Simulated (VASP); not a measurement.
# Si3N4 (P31c) in VASP: notebook

Si3N4 is run at these levels: PBE, PBE0; tasks: single point.

Program: VASP 6.6.1. These are calculated values, not measurements. Logs are shortened: lines on timing, memory, paths and dates and some standing lists are left out, and cuts for length are marked.

### 1 The cell of the first run

It takes space group P31c (No. 159, trigonal). The conventional cell has a = 7.752 Å, b = 7.752 Å, c = 5.619 Å, α = 90.00°, β = 90.00°, γ = 120.00°. Within 2.3 Å of Si (site symmetry 1) lie 4 N at 1.73 to 1.75 Å. Within 2.3 Å of Si (site symmetry 1) lie 4 N at 1.72 to 1.74 Å. N (site symmetry 1) has 3 Si at 1.74 to 1.75 Å within 2.3 Å. Within 2.3 Å of N (site symmetry 3) lie 3 Si at 1.73 Å. N (site symmetry 1) has 3 Si at 1.72 to 1.74 Å within 2.3 Å. N (site symmetry 3) has 3 Si at 1.73 Å within 2.3 Å.

### 2 Single point, PBE

Input file INCAR:

```
SYSTEM = Si3N4
ALGO = Normal
EDIFF = 1E-7
ENCUT = 520
GGA = PE
ISIF = 2
ISMEAR = -1
LASPH = .True.
LCHARG = .False.
LREAL = Auto
LWAVE = .False.
NBANDS = 84
NELM = 60
PREC = Accurate
SIGMA = 0.02
```

Input file KPOINTS:

```
k-points
0
Gamma
  6 6 4
  0 0 0
```

Input file POSCAR:

```
Si3N4
1.0
    7.7523295384      0.0000000000      0.0000000000
   -3.8761647692      6.7137143188      0.0000000000
    0.0000000000      0.0000000000      5.6193093832
Si N
12 16
Direct
    0.0820409081      0.5695713112      0.1963076213
    0.4875304031      0.9179590919      0.1963076213
    0.9137212673      0.1671593706      0.9884820890
    0.5695713112      0.0820409081      0.6963076213
    0.0862787327      0.2534381033      0.4884820890
    0.1671593706      0.9137212673      0.4884820890
    0.4304286888      0.5124695969      0.1963076213
    0.7465618967      0.8328406294      0.4884820890
    0.9179590919      0.4875304031      0.6963076213
    0.5124695969      0.4304286888      0.6963076213
    0.8328406294      0.7465618967      0.9884820890
    0.2534381033      0.0862787327      0.9884820890
    0.3446659961      0.3902117556      0.4690321716
    0.0455457595      0.6553340039      0.4690321716
    0.3902117556      0.3446659961      0.9690321716
    0.6097882444      0.9544542405      0.4690321716
    0.0000000000      0.0000000000      0.9891472496
    0.9965865239      0.3148100526      0.7349236956
    0.0000000000      0.0000000000      0.4891472496
    0.6666666667      0.3333333333      0.6407436978
    0.6817764713      0.6851899474      0.2349236956
    0.6553340039      0.0455457595      0.9690321716
    0.9544542405      0.6097882444      0.9690321716
    0.3333333333      0.6666666667      0.1407436978
    0.0034134761      0.3182235287      0.2349236956
    0.3182235287      0.0034134761      0.7349236956
    0.6851899474      0.6817764713      0.7349236956
    0.3148100526      0.9965865239      0.2349236956
```

Potentials or basis: VASP PAW PBE potentials, release 64 (Si, N).

Command:

```
$ cat potpaw_PBE.64/Si/POTCAR potpaw_PBE.64/N/POTCAR > POTCAR
$ mpirun -np 1 vasp_std > vasp.out
```

OUTCAR:

```text
SYSTEM = Si3N4
   EDIFF = 1E-7
   ENCUT = 520
   GGA = PE
   ISIF = 2
   ISMEAR = -1
   LASPH = .True.
   LREAL = Auto
   NELM = 60
   PREC = Accurate

 ion  position               nearest neighbor table
   1  0.082  0.570  0.196-  24 1.73  23 1.74  25 1.74  14 1.75   6 2.91   7 2.95   2 2.95   3 2.95
                             5 2.96   9 3.02   9 3.02  11 3.10
   2  0.488  0.918  0.196-  24 1.73  22 1.74  28 1.74  16 1.75   8 2.91   1 2.95   7 2.95  12 2.95
                             6 2.96   4 3.02   4 3.02   3 3.10
   3  0.914  0.167  0.988-  25 1.72  17 1.73  18 1.74  22 1.74   4 2.91   1 2.95   9 2.96  12 3.00
                            11 3.00   5 3.04   5 3.04   2 3.10
   4  0.570  0.082  0.696-  20 1.73  16 1.74  26 1.74  22 1.75   3 2.91  10 2.95   9 2.95   6 2.95
                            12 2.96   2 3.02   2 3.02   8 3.10
   5  0.086  0.253  0.488-  18 1.72  19 1.73  25 1.74  13 1.74   7 2.91   9 2.95   1 2.96   6 3.00
                             8 3.00   3 3.04   3 3.04  10 3.10
   6  0.167  0.914  0.488-  26 1.72  19 1.73  28 1.74  14 1.74   1 2.91   4 2.95   2 2.96   8 3.00
                             5 3.00  12 3.04  12 3.04   9 3.10
   7  0.430  0.512  0.196-  24 1.73  15 1.74  21 1.74  13 1.75   5 2.91   1 2.95   2 2.95  11 2.95
                             8 2.96  10 3.02  10 3.02  12 3.10
   8  0.747  0.833  0.488-  27 1.72  19 1.73  21 1.74  16 1.74   2 2.91  10 2.95   7 2.96   6 3.00
                             5 3.00  11 3.04  11 3.04   4 3.10
   9  0.918  0.488  0.696-  20 1.73  14 1.74  18 1.74  23 1.75  11 2.91  10 2.95   4 2.95   5 2.95
[... 9 lines left out ...]
  15  0.390  0.345  0.969-   7 1.74  12 1.74  10 1.75
  16  0.610  0.954  0.469-   4 1.74   8 1.74   2 1.75
  17  0.000  0.000  0.989-  12 1.73   3 1.73  11 1.73
  18  0.997  0.315  0.735-   5 1.72   3 1.74   9 1.74
[... 8 lines left out ...]
  27  0.685  0.682  0.735-   8 1.72  11 1.74  10 1.74
  28  0.315  0.997  0.235-  12 1.72   6 1.74   2 1.74

  LATTYP: Found a hexagonal cell.
 ALAT       =     7.7523295384
 C/A-ratio  =     0.7248542977

  Lattice vectors:

 A1 = (   7.7523295384,   0.0000000000,   0.0000000000)
 A2 = (  -3.8761647692,   6.7137143188,   0.0000000000)
 A3 = (   0.0000000000,   0.0000000000,   5.6193093832)

Analysis of symmetry for initial positions (statically):
=====================================================================
 Subroutine PRICEL returns:
 Original cell was already a primitive cell.

 Routine SETGRP: Setting up the symmetry group for a
 hexagonal supercell.

 Subroutine GETGRP returns: Found  6 space group operations
 (whereof  3 operations were pure point group operations)
 out of a pool of 24 trial point group operations.

The static configuration has the point symmetry C_3 .
[... 174 lines left out ...]
   POTIM  = 0.5000    time-step for ionic-motion
   TEBEG  =    0.0;   TEEND  =   0.0 temperature during run
   PSTRESS=    0.0 pullay stress
   NELECT =     128.0000    total number of electrons
   NUPDOWN=      -1.0000    fix difference up-down
   EMIN   =  10.00;   EMAX   =-10.00  energy-range for DOS
   EFERMI =   0.00;   METHOD = LEGACY
   ISMEAR =    -1;   SIGMA  =   0.02  broadening in eV -4-tet -1-fermi 0-gaus
   EFERMI_NEDOS =   21; number of points for ismear=-14 and -15
   IALGO  =     38    algorithm
   IMIX   =      4    mixing-type and parameters
     AMIX     =   0.40;   BMIX     =  1.00
     AMIX_MAG =   1.60;   BMIX_MAG =  1.00
  volume/ion in A,a.u.               =      10.45        70.49
  Fermi-wavevector in a.u.,A,eV,Ry     =   1.242946  2.348827 21.019830  1.544914
  Thomas-Fermi vector in A             =   2.377278
   LORBIT       =      0    0 simple, 1 ext, 2 COOP (PROOUT), +10 PAW based schemes
   GGA     = PE    functional components
   LHFCALC =     F    Hartree Fock is set to
   AEXX    =    0.0000 exact exchange contribution
   IVDW    =     0    specifies the selected vdW correction
   LEPSILON=     F    determine dielectric tensor
   LRPA    =     F    only Hartree local field effects (RPA)
 non-spin polarized calculation
  energy-cutoff  :      520.00
  volume of cell :      292.47
 maximum number of plane-waves:      7897
 NGX is ok and might be reduce to    60
   NGX = 29   NGY = 29   NGZ = 21

 number of electron     128.0000000 magnetization

 Free energy of the ion-electron system (eV)
  ---------------------------------------------------
  ext. energy  EPLUGINS =         0.00000000
  ---------------------------------------------------
  free energy    TOTEN  =      -228.98011428 eV

  energy without entropy =     -228.98011428  energy(sigma->0) =     -228.98011428

 E-fermi :   6.9981     XC(G=0): -10.7788

 val. band max:        6.4920055372   @ k =   0.3333   0.3333   0.0000
 cond. band min:      11.2115045812   @ k =   0.0000   0.0000   0.0000
 fundamental gap:      4.7194990440
 Fermi energy:         6.9980974241

 k-point     1 :       0.0000    0.0000    0.0000
  band No.  band energies     occupation
      1     -11.6062      2.00000
      2     -10.0348      2.00000
      3     -10.0348      2.00000
      4      -9.5575      2.00000
      5      -9.5575      2.00000
      6      -9.5029      2.00000
[... 1885 lines left out ...]
     75      13.4508      0.00000
     76      13.7073      0.00000
 [bands above 76 left out]

------------------------ aborting loop because EDIFF is reached ----------------------------------------

  FORCE on cell =-STRESS in cart. coord.  units (eV):
  Direction    XX          YY          ZZ          XY          YZ          ZX
  --------------------------------------------------------------------------------------
  -------------------------------------------------------------------------------------
  Total        9.7191096      9.7191096      9.8847301      0.0000000      0.0000000      0.0000000
  in kB       53.2425732     53.2425732     54.1498641      0.0000000      0.0000000      0.0000000
  external PRESSURE =      53.5450035 kB  Pullay stress =       0.0000000 kB

 VOLUME and BASIS-vectors are now :
 -----------------------------------------------------------------------------
  energy-cutoff  :      520.00
  volume of cell :      292.47
      direct lattice vectors                 reciprocal lattice vectors
     7.752329538  0.000000000  0.000000000     0.128993484  0.074474423  0.000000000
    -3.876164769  6.713714319  0.000000000     0.000000000  0.148948846  0.000000000
     0.000000000  0.000000000  5.619309383     0.000000000  0.000000000  0.177957812

 POSITION                                       TOTAL-FORCE (eV/Angst)
 -----------------------------------------------------------------------------------
     -1.57174      3.82394      1.10311        -0.031375      0.087270     -0.017181
      0.22134      6.16292      1.10311         0.091266     -0.016463     -0.017181
      6.43553      1.12226      5.55459        -0.012248     -0.033920     -0.001495
      4.09750      0.55080      3.91277         0.091266      0.016463     -0.017181
     -0.31351      1.70151      2.74493         0.035499     -0.006353     -0.001495
     -2.24586      6.13446      2.74493        -0.023251     -0.027567     -0.001495
[... 20 lines left out ...]
      2.66914      4.57725      4.12976        -0.056290      0.012830      0.041399
     -1.42242      6.69080      1.32011         0.017034      0.055163      0.041399
 -----------------------------------------------------------------------------------
    total drift:                               -0.000001     -0.000001      0.003052

  FREE ENERGIE OF THE ION-ELECTRON SYSTEM (eV)
  ---------------------------------------------------
  free  energy   TOTEN  =      -228.9801142758 eV

  energy  without entropy=     -228.9801142758  energy(sigma->0) =     -228.98011428
```

OSZICAR:

```text
N       E                     dE             d eps       ncg     rms          rms(c)
DAV:   1     0.609794514665E+03    0.60979E+03   -0.63416E+04  4032   0.141E+03
DAV:   2    -0.210254928560E+03   -0.82005E+03   -0.78775E+03  5108   0.298E+02
DAV:   3    -0.261138766726E+03   -0.50884E+02   -0.50558E+02  4976   0.787E+01
DAV:   4    -0.262131099841E+03   -0.99233E+00   -0.98878E+00  5112   0.114E+01
DAV:   5    -0.262155802581E+03   -0.24703E-01   -0.24669E-01  4912   0.177E+00    0.417E+01
DAV:   6    -0.229216367266E+03    0.32939E+02   -0.12652E+02  4752   0.329E+01    0.185E+01
DAV:   7    -0.229061948300E+03    0.15442E+00   -0.62384E+00  5176   0.760E+00    0.891E+00
DAV:   8    -0.228974782177E+03    0.87166E-01   -0.38487E-01  4764   0.222E+00    0.287E+00
DAV:   9    -0.228975487101E+03   -0.70492E-03   -0.79484E-02  4960   0.109E+00    0.455E-01
DAV:  10    -0.228978659548E+03   -0.31724E-02   -0.79015E-03  4892   0.295E-01    0.261E-01
DAV:  11    -0.228979922731E+03   -0.12632E-02   -0.16868E-03  4824   0.176E-01    0.681E-02
DAV:  12    -0.228980083633E+03   -0.16090E-03   -0.27585E-04  4880   0.648E-02    0.191E-02
DAV:  13    -0.228980102044E+03   -0.18412E-04   -0.33806E-05  4840   0.252E-02    0.969E-03
DAV:  14    -0.228980111546E+03   -0.95018E-05   -0.14275E-05  4728   0.138E-02    0.572E-03
DAV:  15    -0.228980113865E+03   -0.23191E-05   -0.31952E-06  4920   0.723E-03    0.279E-03
DAV:  16    -0.228980114206E+03   -0.34067E-06   -0.72281E-07  4864   0.324E-03    0.102E-03
DAV:  17    -0.228980114276E+03   -0.69876E-07   -0.14207E-07  3504   0.135E-03
   1 F= -.22898011E+03 E0= -.22898011E+03  d E =-.152910E-11
```

Wall time 38 min (1 thread of Intel Xeon 8259CL, shared host); peak memory 0.59 GiB.

What came out:

* Free energy: -228.9801 eV
* Pressure: 5.4 GPa
* Largest force: 0.145 eV/Å
* Band gap on the k mesh: 4.72 eV (least direct gap 4.78 eV)

Forces in eV/Å, atoms in the order of the input:
```
Si  -0.031  0.087 -0.017
Si   0.091 -0.016 -0.017
Si  -0.012 -0.034 -0.001
Si   0.091  0.016 -0.017
Si   0.035 -0.006 -0.001
Si  -0.023 -0.028 -0.001
Si  -0.060 -0.071 -0.017
Si  -0.012  0.034 -0.001
Si  -0.060  0.071 -0.017
Si  -0.031 -0.087 -0.017
Si   0.035  0.006 -0.001
Si  -0.023  0.028 -0.001
N    0.030 -0.015  0.025
N   -0.028 -0.019  0.025
N   -0.028  0.019  0.025
N   -0.002  0.034  0.025
N    0.000  0.000  0.003
N    0.039  0.042  0.041
N    0.000  0.000  0.003
N    0.000  0.000 -0.145
N    0.039 -0.042  0.041
N   -0.002 -0.034  0.025
N    0.030  0.015  0.025
N    0.000  0.000 -0.145
N   -0.056 -0.013  0.041
N    0.017 -0.055  0.041
N   -0.056  0.013  0.041
N    0.017  0.055  0.041
```

Caveat: the cell stands under pressure.

### 3 Single point, PBE0

POSCAR is that of step 2.

Input file INCAR.step1:

```
SYSTEM = Si3N4
PREC = Accurate
ENCUT = 520
EDIFF = 1E-5
ISMEAR = 0
SIGMA = 0.01
LREAL = .False.
LASPH = .True.
NELM = 120
ALGO = Normal
ISIF = 2
LWAVE = .True.
LCHARG = .False.
GGA = PE
NBANDS = 84
GGA_COMPAT = .False.
LUSENCCL = .False.
```

Input file INCAR.step2:

```
SYSTEM = Si3N4
PREC = Accurate
ENCUT = 520
EDIFF = 1E-6
ISMEAR = 0
SIGMA = 0.01
LREAL = .False.
LASPH = .True.
NELM = 120
ALGO = Normal
ISIF = 2
LWAVE = .False.
LCHARG = .False.
GGA = PE
LHFCALC = .True.
AEXX = 0.25
PRECFOCK = Fast
ISTART = 1
NBANDS = 84
GGA_COMPAT = .False.
LUSENCCL = .False.
```

Input file KPOINTS:

```
regular mesh
0
Gamma
  3 3 4
  0 0 0
```

Potentials or basis: VASP PAW PBE potentials, release 64 (Si, N).

Command:

```
$ cat potpaw_PBE.64/Si/POTCAR potpaw_PBE.64/N/POTCAR > POTCAR
$ cp INCAR.step1 INCAR
$ mpirun -np 1 vasp_std > vasp.out
$ cp INCAR.step2 INCAR
$ mpirun -np 1 vasp_std > vasp.out
```

Wall time 11 min (1 × NVIDIA H100 80GB with 1 thread of AMD EPYC 7R13 (Zen 3), shared host); peak memory 1.4 GiB.

It converged, with:

* Free energy: -289.7319 eV
* Pressure: -1.4 GPa
* Largest force: 0.070 eV/Å
* Band gap on the k mesh: 6.90 eV (least direct gap 6.97 eV)

Forces in eV/Å, atoms in the order of the input:
```
Si   0.024  0.042  0.002
Si   0.024 -0.042  0.002
Si  -0.008 -0.002 -0.008
Si   0.024  0.042  0.002
Si   0.006  0.006 -0.008
Si   0.002 -0.008 -0.008
Si  -0.048  0.000  0.002
Si  -0.008  0.002 -0.008
Si  -0.048  0.000  0.002
Si   0.024 -0.042  0.002
Si   0.006 -0.006 -0.008
Si   0.002  0.008 -0.008
N    0.001 -0.002 -0.010
N   -0.002  0.000 -0.010
N   -0.002  0.000 -0.010
N    0.001  0.002 -0.010
N    0.000  0.000  0.002
N   -0.046 -0.025 -0.008
N    0.000  0.000  0.002
N    0.000  0.000  0.070
N   -0.046  0.025 -0.008
N    0.001 -0.002 -0.010
N    0.001  0.002 -0.010
N    0.000  0.000  0.070
N    0.045  0.027 -0.008
N    0.001  0.052 -0.008
N    0.045 -0.027 -0.008
N    0.001 -0.052 -0.008
```

Levels at points of the mesh, in eV from the valence-band top:
| k point | band 60 | band 61 | band 62 | band 63 | band 64 | band 65 | band 66 | band 67 | band 68 | band 69 |
| --- | --- | --- | --- | --- | --- | --- | --- | --- | --- | --- |
| (0.00, 0.00, 0.00) | -0.76 | -0.76 | -0.73 | -0.37 | -0.07 | 6.90 | 6.90 | 7.29 | 7.71 | 7.71 |
| (0.00, 0.00, 0.50) | -1.03 | -1.03 | -1.03 | -0.51 | -0.51 | 8.31 | 8.31 | 8.31 | 8.31 | 8.94 |

Caveat: the PAW data sets were made with another functional, which shifts forces and pressure a little; an odd mesh through Γ misses points on the zone boundary, where band edges can lie.
